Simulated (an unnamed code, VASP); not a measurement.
## Si: VASP beside the unnamed code

INCAR

```
SYSTEM = Si
ALGO = Normal
EDIFF = 1E-6
ENCUT = 500
GGA = CA
GGA_COMPAT = .False.
ISIF = 2
ISMEAR = 0
LASPH = .True.
LCHARG = .False.
LREAL = .False.
LWAVE = .False.
NBANDS = 11
NELM = 120
PREC = Accurate
SIGMA = 0.02
```

File KPOINTS:

```
k-points
0
Gamma
  12 12 12
  0 0 0
```

Contents of POSCAR:

```
Si
1.0
    0.0000000000      2.7009244566      2.7009244566
    2.7009244566      0.0000000000      2.7009244566
    2.7009244566      2.7009244566      0.0000000000
Si
2
Direct
    0.0000000000      0.0000000000      0.0000000000
    0.2500000000      0.2500000000      0.2500000000
```

Input for the unnamed code:

```yaml
crystal:
  lattice:
    - [0.0, 2.7009244566, 2.7009244566]
    - [2.7009244566, 0.0, 2.7009244566]
    - [2.7009244566, 2.7009244566, 0.0]
  atoms:
    - { symbol: Si, position: [0.0, 0.0, 0.0] }
    - { symbol: Si, position: [0.25, 0.25, 0.25] }
basis:
  ecutwfc: 420
kpoints:
  mp_grid: { grid: [12, 12, 12] }
  band_path:
    path:
      - [[0.0, 0.0, 0.0], [0.5, 0.0, 0.5], [0.625, 0.25, 0.625]]
      - [[0.375, 0.375, 0.75], [0.0, 0.0, 0.0], [0.5, 0.5, 0.5], [0.5, 0.25, 0.75], [0.5, 0.0, 0.5]]
    npoints: 10
hamiltonian:
  xc: lda
scf:
  occupations: { method: gaussian, width: 0.02 }
  n_extra_bands: 7
output:
  forces: true
  stress: true
  eigenvalues: true
```

Alike in both runs: task single point; functional LDA; k mesh 12 × 12 × 12; occupations gaussian, width 0.02 eV; no spin polarisation.

```csv
,VASP,unnamed code
version,VASP 6.6.1,unnamed code
potentials or method,"VASP PAW LDA potentials, release 64 (Si)","scalar-relativistic, plane waves, PAW"
plane-wave cutoff (eV),500,420
valence electrons in the cell,8,8
```

The unnamed code gave:

```
gap on the k mesh at the Fermi level (eV) : 0.44
least direct gap on the mesh (eV)         : 2.53
pressure (GPa)                            : 0.0
```

Question: Estimate VASP's values.

Answer: gap on the k mesh at the Fermi level (eV): 0.44; least direct gap on the mesh (eV): 2.53; pressure (GPa): 0.1.

LDA's correlation is that of Perdew and Zunger in VASP and of Perdew and Wang (1992) in the unnamed code.

Time and hardware:

|  | VASP | unnamed code |
| --- | --- | --- |
| wall time | not given | 2.6 s |
| run on | 1 core | 2 threads |
| processor | Intel Xeon 8259CL | Arm Neoverse N1 |
| launch command | `mpirun -np 1 vasp_std > vasp.out` | `dft run input.yaml --threads 2 --pin off --max-ram 5120MiB --backend cpu --events-out ev --progress --plain --runs-dir out` |

Each run was timed once on a host shared with other jobs, which can slow it. A run may also have computed things that aren't shown. The unnamed code was a development build.
